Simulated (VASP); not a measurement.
# SiC (P6_3mc) in VASP: notebook

SiC is run at these levels: PBEsol; tasks: single point, relaxation of cell and atoms.

All numbers are computed with VASP 6.6.1; they aren't measurements. Logs are shortened: lines on timing, memory, paths and dates and some standing lists are left out, and cuts for length are marked.

### Step 1. The cell of the first run

The structure is hexagonal, space group P6_3mc (No. 186). The conventional cell has a = 3.079 Å, b = 3.079 Å, c = 15.108 Å, α = 90.00°, β = 90.00°, γ = 120.00°. Si (site symmetry 3m) has 4 C at 1.88 to 1.89 Å within 2.5 Å. Within 2.5 Å of Si (site symmetry 3m) lie 4 C at 1.88 to 1.89 Å. Within 2.5 Å of Si (site symmetry 3m) lie 4 C at 1.89 Å. Within 2.5 Å of C (site symmetry 3m) lie 4 Si at 1.88 to 1.89 Å. Within 2.5 Å of C (site symmetry 3m) lie 4 Si at 1.88 to 1.89 Å. Within 2.5 Å of C (site symmetry 3m) lie 4 Si at 1.89 Å.

### Step 2. Single point, PBEsol

Input file INCAR:

```
SYSTEM = SiC
  ALGO = Normal
  EDIFF = 1E-6
  ENCUT = 520
  GGA = PS
  ISIF = 2
  ISMEAR = 0
  LASPH = .True.
  LCHARG = .False.
  LREAL = .False.
  LWAVE = .False.
  NBANDS = 36
  NELM = 100
  PREC = Accurate
  SIGMA = 0.02
```

Input file KPOINTS:

```
k-points
0
Gamma
  12 12 2
  0 0 0
```

Input file POSCAR:

```
SiC
1.0
    3.0787629409      0.0000000029      0.0000000000
   -1.5393814730      2.6662869176      0.0000000000
    0.0000000000      0.0000000000     15.1078937525
Si C
6 6
Direct
    0.3333333333      0.6666666667      0.8329958492
    0.6666666667      0.3333333333      0.3329958492
    0.6666666667      0.3333333333      0.6665026580
    0.3333333333      0.6666666667      0.1665026580
    0.0000000000      0.0000000000      0.4997163067
    0.0000000000      0.0000000000      0.9997163067
    0.0000000000      0.0000000000      0.8743700018
    0.0000000000      0.0000000000      0.3743700018
    0.3333333333      0.6666666667      0.7080044823
    0.6666666667      0.3333333333      0.2080044823
    0.6666666667      0.3333333333      0.5415117020
    0.3333333333      0.6666666667      0.0415117020
```

Potentials or basis: VASP PAW PBE potentials, release 64 (Si, C).

The run is started by

```bash
cat potpaw_PBE.64/Si/POTCAR potpaw_PBE.64/C/POTCAR > POTCAR
mpirun -np 1 vasp_std > vasp.out
```

OUTCAR:

```text
SYSTEM = SiC
   EDIFF = 1E-6
   ENCUT = 520
   GGA = PS
   ISIF = 2
   ISMEAR = 0
   LASPH = .True.
   LREAL = .False.
   NELM = 100
   PREC = Accurate

 ion  position               nearest neighbor table
   1  0.333  0.667  0.833-   7 1.88   7 1.88   7 1.88   9 1.89   3 3.08   3 3.08   3 3.08   6 3.08
                             6 3.08   6 3.08
   2  0.667  0.333  0.333-   8 1.88   8 1.88   8 1.88  10 1.89   4 3.08   4 3.08   4 3.08   5 3.08
                             5 3.08   5 3.08
   3  0.667  0.333  0.667-   9 1.88   9 1.88   9 1.88  11 1.89   1 3.08   1 3.08   1 3.08   5 3.08
                             5 3.08   5 3.08
   4  0.333  0.667  0.167-  10 1.88  10 1.88  10 1.88  12 1.89   2 3.08   2 3.08   2 3.08   6 3.08
                             6 3.08   6 3.08
   5  0.000  0.000  0.500-  11 1.89  11 1.89  11 1.89   8 1.89   2 3.08   2 3.08   2 3.08   3 3.08
                             3 3.08   3 3.08
   6  0.000  0.000  1.000-  12 1.89  12 1.89  12 1.89   7 1.89   1 3.08   1 3.08   1 3.08   4 3.08
                             4 3.08   4 3.08
   7  0.000  0.000  0.874-   1 1.88   1 1.88   1 1.88   6 1.89
   8  0.000  0.000  0.374-   2 1.88   2 1.88   2 1.88   5 1.89
   9  0.333  0.667  0.708-   3 1.88   3 1.88   3 1.88   1 1.89
  10  0.667  0.333  0.208-   4 1.88   4 1.88   4 1.88   2 1.89
  11  0.667  0.333  0.542-   5 1.89   5 1.89   5 1.89   3 1.89
  12  0.333  0.667  0.042-   6 1.89   6 1.89   6 1.89   4 1.89

  LATTYP: Found a hexagonal cell.
 ALAT       =     3.0787629409
 C/A-ratio  =     4.9071312220

  Lattice vectors:

 A1 = (   3.0787629409,   0.0000000029,   0.0000000000)
 A2 = (  -1.5393814730,   2.6662869176,   0.0000000000)
 A3 = (   0.0000000000,   0.0000000000,  15.1078937525)

Analysis of symmetry for initial positions (statically):
=====================================================================
 Subroutine PRICEL returns:
 Original cell was already a primitive cell.

 Routine SETGRP: Setting up the symmetry group for a
 hexagonal supercell.

 Subroutine GETGRP returns: Found 12 space group operations
 (whereof  6 operations were pure point group operations)
 out of a pool of 24 trial point group operations.

The static configuration has the point symmetry C_3v.
 The point group associated with its full space group is C_6v.

Analysis of symmetry for dynamics (positions and initial velocities):
=====================================================================
 Subroutine PRICEL returns:
 Original cell was already a primitive cell.

 Routine SETGRP: Setting up the symmetry group for a
 hexagonal supercell.

 Subroutine GETGRP returns: Found 12 space group operations
 (whereof  6 operations were pure point group operations)
 out of a pool of 24 trial point group operations.

The dynamic configuration has the point symmetry C_3v.
 The point group associated with its full space group is C_6v.

 Subroutine INISYM returns: Found 12 space group operations
 (whereof  6 operations are pure point group operations),
 and found     1 'primitive' translations

----------------------------------------------------------------------------------------

                                     Primitive cell

  volume of cell :     124.0187

  direct lattice vectors                    reciprocal lattice vectors
     3.078762941  0.000000003  0.000000000     0.324805780  0.187526705  0.000000000
    -1.539381473  2.666286918  0.000000000    -0.000000000  0.375053410  0.000000000
     0.000000000  0.000000000 15.107893753     0.000000000  0.000000000  0.066190563

  length of vectors
     3.078762941  3.078762941 15.107893753     0.375053410  0.375053410  0.066190563

  position of ions in fractional coordinates (direct lattice)
     0.333333333  0.666666667  0.832995849
     0.666666667  0.333333333  0.332995849
     0.666666667  0.333333333  0.666502658
     0.333333333  0.666666667  0.166502658
     0.000000000  0.000000000  0.499716307
     0.000000000  0.000000000  0.999716307
     0.000000000  0.000000000  0.874370002
     0.000000000  0.000000000  0.374370002
     0.333333333  0.666666667  0.708004482
     0.666666667  0.333333333  0.208004482
     0.666666667  0.333333333  0.541511702
     0.333333333  0.666666667  0.041511702

  ion indices of the primitive-cell ions
   primitive index   ion index
                 1           1
                 2           2
                 3           3
                 4           4
                 5           5
                 6           6
                 7           7
                 8           8
                 9           9
                10          10
                11          11
                12          12

----------------------------------------------------------------------------------------

 KPOINTS: k-points

Automatic generation of k-mesh.
 Grid dimensions read from file:
 generate k-points for:   12   12    2

 Generating k-lattice:

  Cartesian coordinates                     Fractional coordinates (reciprocal lattice)
     0.027067148  0.015627225  0.000000000     0.083333333  0.000000000  0.000000000
    -0.000000000  0.031254451  0.000000000     0.000000000  0.083333333  0.000000000
     0.000000000  0.000000000  0.033095282     0.000000000  0.000000000  0.500000000

  Length of vectors
     0.031254451  0.031254451  0.033095282

  Shift w.r.t. Gamma in fractional coordinates (k-lattice)
     0.000000000  0.000000000  0.000000000

 Subroutine IBZKPT returns following result:
 ===========================================

 Found     38 irreducible k-points:

 Following reciprocal coordinates:
            Coordinates               Weight
  0.000000  0.000000  0.000000      1.000000
  0.083333 -0.000000  0.000000      6.000000
  0.166667 -0.000000  0.000000      6.000000
  0.250000  0.000000  0.000000      6.000000
  0.333333 -0.000000  0.000000      6.000000
  0.416667 -0.000000  0.000000      6.000000
[... 16 lines left out ...]
  0.250000  0.000000  0.500000      6.000000
  0.333333 -0.000000  0.500000      6.000000
 [... further k-points ...]
   k-points           NKPTS =     38   k-points in BZ     NKDIM =     38   number of bands    NBANDS=     36
   number of dos      NEDOS =    301   number of ions     NIONS =     12
   total plane-waves  NPLWV =  64512
   dimension x,y,z NGX =    24 NGY =   24 NGZ =  112
   dimension x,y,z NGXF=    48 NGYF=   48 NGZF=  224
   ions per type =               6   6
   NGX,Y,Z   is equivalent  to a cutoff of  12.96, 12.96, 12.32 a.u.
   NGXF,Y,Z  is equivalent  to a cutoff of  25.92, 25.92, 24.65 a.u.
 SYSTEM =  SiC
   PREC   = accura    normal or accurate (medium, high low for compatibility)
   ISTART =      0    job   : 0-new  1-cont  2-samecut
   ICHARG =      2    charge: 1-file 2-atom 10-const
   ISPIN  =      1    spin polarized calculation?
   LNONCOLLINEAR =      F non collinear calculations
   LSORBIT =      F    spin-orbit coupling
   LASPH  =      T    aspherical Exc in radial PAW
   ENCUT  =  520.0 eV  38.22 Ry    6.18 a.u.   5.72  5.72 28.09*2*pi/ulx,y,z
   NELM   =    100;   NELMIN=  2; NELMDL= -5     # of ELM steps
   EDIFF  = 0.1E-05   stopping-criterion for ELM
   LREAL  =      F    real-space projection
[... 7 lines left out ...]
   TEBEG  =    0.0;   TEEND  =   0.0 temperature during run
   PSTRESS=    0.0 pullay stress
   NELECT =      48.0000    total number of electrons
   NUPDOWN=      -1.0000    fix difference up-down
   EMIN   =  10.00;   EMAX   =-10.00  energy-range for DOS
   EFERMI =   0.00;   METHOD = LEGACY
   ISMEAR =     0;   SIGMA  =   0.02  broadening in eV -4-tet -1-fermi 0-gaus
   EFERMI_NEDOS =   21; number of points for ismear=-14 and -15
   IALGO  =     38    algorithm
   IMIX   =      4    mixing-type and parameters
     AMIX     =   0.40;   BMIX     =  1.00
     AMIX_MAG =   1.60;   BMIX_MAG =  1.00
  volume/ion in A,a.u.               =      10.33        69.74
  Fermi-wavevector in a.u.,A,eV,Ry     =   1.193053  2.254542 19.366183  1.423374
  Thomas-Fermi vector in A             =   2.329076
   LORBIT       =      0    0 simple, 1 ext, 2 COOP (PROOUT), +10 PAW based schemes
   GGA     = PS    functional components
   LHFCALC =     F    Hartree Fock is set to
   AEXX    =    0.0000 exact exchange contribution
   IVDW    =     0    specifies the selected vdW correction
   LEPSILON=     F    determine dielectric tensor
   LRPA    =     F    only Hartree local field effects (RPA)
 non-spin polarized calculation
 Gauss-broadening in eV      SIGMA  =   0.02
  energy-cutoff  :      520.00
  volume of cell :      124.02
 maximum number of plane-waves:      3358
 NGX is ok and might be reduce to    24
   NGX = 11   NGY = 11   NGZ = 57

 number of electron      47.9999998 magnetization

 Free energy of the ion-electron system (eV)
  ---------------------------------------------------
  ext. energy  EPLUGINS =         0.00000000
  ---------------------------------------------------
  free energy    TOTEN  =       -95.50509192 eV

  energy without entropy =      -95.50509192  energy(sigma->0) =      -95.50509192

 E-fermi :   8.2586     XC(G=0): -11.5077

 val. band max:        8.1141161886   @ k =   0.0000   0.0000   0.0000
 cond. band min:      10.0256507987   @ k =   0.5000   0.0000   0.0000
 fundamental gap:      1.9115346101
 Fermi energy:         8.2585544524

 k-point     1 :       0.0000    0.0000    0.0000
  band No.  band energies     occupation
      1      -7.3713      2.00000
      2      -6.8470      2.00000
      3      -6.8117      2.00000
      4      -5.3059      2.00000
      5      -5.2779      2.00000
      6      -3.7639      2.00000
[... 28 lines left out ...]
     35      15.4158      0.00000
     36      15.4961      0.00000

 k-point     2 :       0.0833   -0.0000    0.0000
  band No.  band energies     occupation
      1      -7.2501      2.00000
      2      -6.7275      2.00000
      3      -6.6918      2.00000
      4      -5.1921      2.00000
      5      -5.1639      2.00000
      6      -3.6617      2.00000
[... 28 lines left out ...]
     35      15.3762      0.00000
     36      15.4288      0.00000

 k-point     3 :       0.1667   -0.0000    0.0000
  band No.  band energies     occupation
      1      -6.8892      2.00000
      2      -6.3723      2.00000
      3      -6.3353      2.00000
      4      -4.8560      2.00000
      5      -4.8273      2.00000
      6      -3.3640      2.00000
[... 28 lines left out ...]
     35      15.6864      0.00000
     36      16.0648      0.00000

 k-point     4 :       0.2500    0.0000    0.0000
  band No.  band energies     occupation
      1      -6.2988      2.00000
      2      -5.7938      2.00000
      3      -5.7537      2.00000
      4      -4.3177      2.00000
      5      -4.2877      2.00000
      6      -2.9086      2.00000
[... 28 lines left out ...]
     35      15.9317      0.00000
     36      16.1622      0.00000

 k-point     5 :       0.3333   -0.0000    0.0000
  band No.  band energies     occupation
      1      -5.5032      2.00000
      2      -5.0230      2.00000
      3      -4.9759      2.00000
      4      -3.6355      2.00000
      5      -3.6037      2.00000
      6      -2.4159      2.00000
[... 655 lines left out ...]
 k-point    22 :       0.1667   -0.0000    0.5000
  band No.  band energies     occupation
      1      -6.7545      2.00000
      2      -6.7545      2.00000
      3      -5.7028      2.00000
      4      -5.7028      2.00000
      5      -3.8967      2.00000
      6      -3.8967      2.00000
[... 28 lines left out ...]
     35      15.8563      0.00000
     36      15.9891      0.00000

 k-point    23 :       0.2500    0.0000    0.5000
  band No.  band energies     occupation
      1      -6.1666      2.00000
      2      -6.1666      2.00000
      3      -5.1378      2.00000
      4      -5.1378      2.00000
      5      -3.4015      2.00000
      6      -3.4015      2.00000
[... 28 lines left out ...]
     35      16.0884      0.00000
     36      16.0885      0.00000

 k-point    24 :       0.3333   -0.0000    0.5000
  band No.  band energies     occupation
      1      -5.3761      2.00000
      2      -5.3761      2.00000
      3      -4.3957      2.00000
      4      -4.3957      2.00000
      5      -2.8204      2.00000
      6      -2.8204      2.00000
[... 28 lines left out ...]
     35      15.9472      0.00000
     36      15.9474      0.00000

 [... further k-points ...]

------------------------ aborting loop because EDIFF is reached ----------------------------------------

  FORCE on cell =-STRESS in cart. coord.  units (eV):
  Direction    XX          YY          ZZ          XY          YZ          ZX
  --------------------------------------------------------------------------------------
  -------------------------------------------------------------------------------------
  Total        0.2873825      0.2873825      0.2423122     -0.0000000      0.0000000      0.0000000
  in kB        3.7126481      3.7126481      3.1303929     -0.0000000      0.0000000      0.0000000
  external PRESSURE =       3.5185630 kB  Pullay stress =       0.0000000 kB

 VOLUME and BASIS-vectors are now :
 -----------------------------------------------------------------------------
  energy-cutoff  :      520.00
  volume of cell :      124.02
      direct lattice vectors                 reciprocal lattice vectors
     3.078762941  0.000000003  0.000000000     0.324805780  0.187526705  0.000000000
    -1.539381473  2.666286918  0.000000000    -0.000000000  0.375053410  0.000000000
     0.000000000  0.000000000 15.107893753     0.000000000  0.000000000  0.066190563

 POSITION                                       TOTAL-FORCE (eV/Angst)
 -----------------------------------------------------------------------------------
     -0.00000      1.77752     12.58481         0.000000     -0.000000     -0.001343
      1.53938      0.88876      5.03087         0.000000      0.000000     -0.001343
      1.53938      0.88876     10.06945         0.000000      0.000000     -0.000854
     -0.00000      1.77752      2.51550        -0.000000      0.000000     -0.000854
      0.00000      0.00000      7.54966        -0.000000      0.000000      0.000415
      0.00000      0.00000     15.10361         0.000000     -0.000000      0.000415
      0.00000      0.00000     13.20989         0.000000     -0.000000      0.001245
      0.00000      0.00000      5.65594        -0.000000      0.000000      0.001245
     -0.00000      1.77752     10.69646        -0.000000      0.000000      0.000298
      1.53938      0.88876      3.14251        -0.000000     -0.000000      0.000298
      1.53938      0.88876      8.18110         0.000000      0.000000      0.000238
     -0.00000      1.77752      0.62715        -0.000000     -0.000000      0.000238
 -----------------------------------------------------------------------------------
    total drift:                               -0.000000     -0.000000      0.000532

  FREE ENERGIE OF THE ION-ELECTRON SYSTEM (eV)
  ---------------------------------------------------
  free  energy   TOTEN  =       -95.5050919158 eV

  energy  without entropy=      -95.5050919158  energy(sigma->0) =      -95.50509192
```

Run time: 3 min. Hardware: 1 thread of Intel Xeon 8259CL, shared host; peak memory 0.3 GiB.

What came out:

```
Free energy            : -95.5051 eV
Pressure               : 0.4 GPa
Band gap on the k mesh : 1.91 eV (least direct gap 3.02 eV)
```

Caveat: the PAW data sets were made with another functional, which shifts forces and pressure a little.

### Step 3. Relaxation of cell and atoms, PBEsol

This run uses another cell than the first one, of 10.31 Å³/atom.

Input file INCAR:

```
SYSTEM = SiC
PREC     = Accurate       ! precision mode
ENCUT    = 600            ! plane-wave cutoff, eV
EDIFF    = 1E-6           ! SCF threshold, eV
ISMEAR   = 0              ! smearing method
SIGMA    = 0.02           ! smearing width, eV
LREAL    = .FALSE.        ! projectors in reciprocal space
LASPH    = .TRUE.         ! aspherical terms in the spheres
NELM     = 60             ! most SCF steps
ALGO     = Normal         ! electronic algorithm
ISIF     = 3              ! what is computed and relaxed
LWAVE    = .FALSE.        ! write WAVECAR
LCHARG   = .FALSE.        ! write CHGCAR
GGA      = PS             ! functional
IBRION   = 2              ! ionic algorithm
NSW      = 100            ! ionic steps
EDIFFG   = -0.005         ! ionic threshold
```

Input file KPOINTS:

```
regular mesh
0
G
  12 12 2
  0 0 0
```

Input file POSCAR:

```
SiC
1.0
    3.0766210100      0.0000000000      0.0000000000
   -1.5383105100      2.6644319500      0.0000000000
    0.0000000000      0.0000000000     15.0980843200
Si C
6 6
Direct
    0.3333333300      0.6666666700      0.8329861500
    0.6666666700      0.3333333300      0.3329861500
    0.6666666700      0.3333333300      0.6665006000
    0.3333333300      0.6666666700      0.1665006000
    0.0000000000      0.0000000000      0.4997294200
    0.0000000000      0.0000000000      0.9997294200
    0.0000000000      0.0000000000      0.8743664100
    0.0000000000      0.0000000000      0.3743664100
    0.3333333300      0.6666666700      0.7079967800
    0.6666666700      0.3333333300      0.2079967800
    0.6666666700      0.3333333300      0.5415216400
    0.3333333300      0.6666666700      0.0415216400
```

Potentials or basis: VASP PAW PBE potentials, release 64 (Si, C).

The run is started by

```bash
cat potpaw_PBE.64/Si/POTCAR potpaw_PBE.64/C/POTCAR > POTCAR
mpirun -np 1 vasp_std > vasp.out
```

Wall time 11 min (1 thread of Intel Xeon 8259CL, shared host); peak memory 0.38 GiB.

Results (log left out):

```
Free energy                           : -95.5117 eV
Relaxed volume                        : 10.34 Å³/atom
Relaxed cell                          : a = 3.080 Å, b = 3.080 Å, c = 15.112 Å, α = 90.00°, β = 90.00°, γ = 120.00°
Space group after relaxing (to 0.1 Å) : P6_3mc (No. 186)
Energy gained by relaxing             : 0.1 meV/atom
Ionic steps                           : 3
Pressure after relaxing               : 0.0 GPa
Band gap on the k mesh                : 1.91 eV (least direct gap 3.02 eV)
```

Forces in eV/Å, atoms in the order of the input:
```
Si   0.000  0.000  0.002
Si   0.000  0.000  0.002
Si   0.000  0.000  0.001
Si   0.000  0.000  0.001
Si   0.000  0.000  0.001
Si   0.000  0.000  0.001
C    0.000  0.000 -0.001
C    0.000  0.000 -0.001
C    0.000  0.000  0.000
C    0.000  0.000  0.000
C    0.000  0.000 -0.003
C    0.000  0.000 -0.003
```

Step by step:
```csv
step,energy change (eV),largest force (eV/Å),pressure (GPa),volume (Å³)
1,0.0000,0.0060,0.68,123.77
2,0.0002,0.0085,-0.72,124.55
3,-0.0008,0.0029,0.00,124.14
```

Final structure:
```
CELL_PARAMETERS angstrom
3.07984 0.00000 0.00000
-1.53992 2.66722 0.00000
0.00000 0.00000 15.11191
ATOMIC_POSITIONS crystal
Si 0.33333 0.66667 0.83299
Si 0.66667 0.33333 0.33299
Si 0.66667 0.33333 0.66650
Si 0.33333 0.66667 0.16650
Si 0.00000 0.00000 0.49972
Si 0.00000 0.00000 0.99972
C 0.00000 0.00000 0.87437
C 0.00000 0.00000 0.37437
C 0.33333 0.66667 0.70800
C 0.66667 0.33333 0.20800
C 0.66667 0.33333 0.54152
C 0.33333 0.66667 0.04152
```

Levels at points of the mesh, in eV from the valence-band top:
| k point | band 22 | band 23 | band 24 | band 25 | band 26 | band 27 |
| --- | --- | --- | --- | --- | --- | --- |
| (0.00, 0.00, 0.00) | -0.04 | 0.00 | 0.00 | 5.12 | 5.29 | 5.70 |
| (0.50, 0.00, 0.00) | -1.80 | -1.68 | -1.10 | 1.91 | 2.10 | 3.10 |
| (0.00, 0.00, 0.50) | -0.10 | -0.10 | -0.10 | 5.18 | 5.18 | 5.93 |
| (0.50, 0.00, 0.50) | -1.73 | -1.31 | -1.31 | 1.95 | 1.95 | 3.32 |

Caveat: the PAW data sets were made with another functional, which shifts forces and pressure a little.
